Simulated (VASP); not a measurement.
Wanted: the native input for a VASP 6.6.1 run.

```yaml
Task: single point
Functional: PBEsol
Potentials_or_basis: VASP PAW PBE potentials, release 64 (Al, Ga_d, As)
Cutoff: 520 eV
k_mesh: 4 × 4 × 4
Occupations: fermi-dirac, width 0.086 eV
Spin: no spin polarisation
Dipole_correction: no
Further_INCAR_settings: ALGO = Normal; EDIFF = 1e-07; NBANDS = 21
```

The structure of AlGaAs2 lies in POSCAR:

```
AlGaAs2
1.0
    1.8584258963      1.0729626915      6.2356433369
   -1.8584258963      1.0729626915      6.2356433369
    0.0000000000     -2.1459253830      6.2356433369
Al Ga As
1 1 2
Direct
    0.9725375554      0.0377432203     -0.0195004077
    0.5509728258      0.4352463928      0.4845902078
    0.1784642265      0.3428522715      0.2578314965
    0.7839897365      0.7038159721      0.7635316822
```

The input as run:

INCAR

```
SYSTEM = AlGaAs2
ALGO = Normal
EDIFF = 1E-7
ENCUT = 520
GGA = PS
ISIF = 2
ISMEAR = -1
LASPH = .True.
LCHARG = .False.
LREAL = .False.
LWAVE = .False.
NBANDS = 21
NELM = 100
PREC = Accurate
SIGMA = 0.086
```

KPOINTS

```
k-points
0
Gamma
  4 4 4
  0 0 0
```

Potentials or basis: VASP PAW PBE potentials, release 64 (Al, Ga_d, As).

Launch:

```bash
$ cat potpaw_PBE.64/Al/POTCAR potpaw_PBE.64/Ga_d/POTCAR potpaw_PBE.64/As/POTCAR > POTCAR
$ mpirun -np 1 vasp_std > vasp.out
```

Results of the run:

```json
{
 "Pressure": "3.6 GPa",
 "Largest force": "0.819 eV/Å",
 "Band gap on the k mesh": "zero (bands 13 and 14 overlap by 1.32 eV)"
}
```

Caveat: the k points lie up to 0.50 Å⁻¹ apart, too coarse for converged energies and pressures of a metal; the atoms stand as in a frame of molecular dynamics; the PAW data sets were made with another functional, which shifts forces and pressure a little.

It took 4.3 min on 1 thread of Intel Xeon 8259CL, on a shared host, peak memory 0.38 GiB.
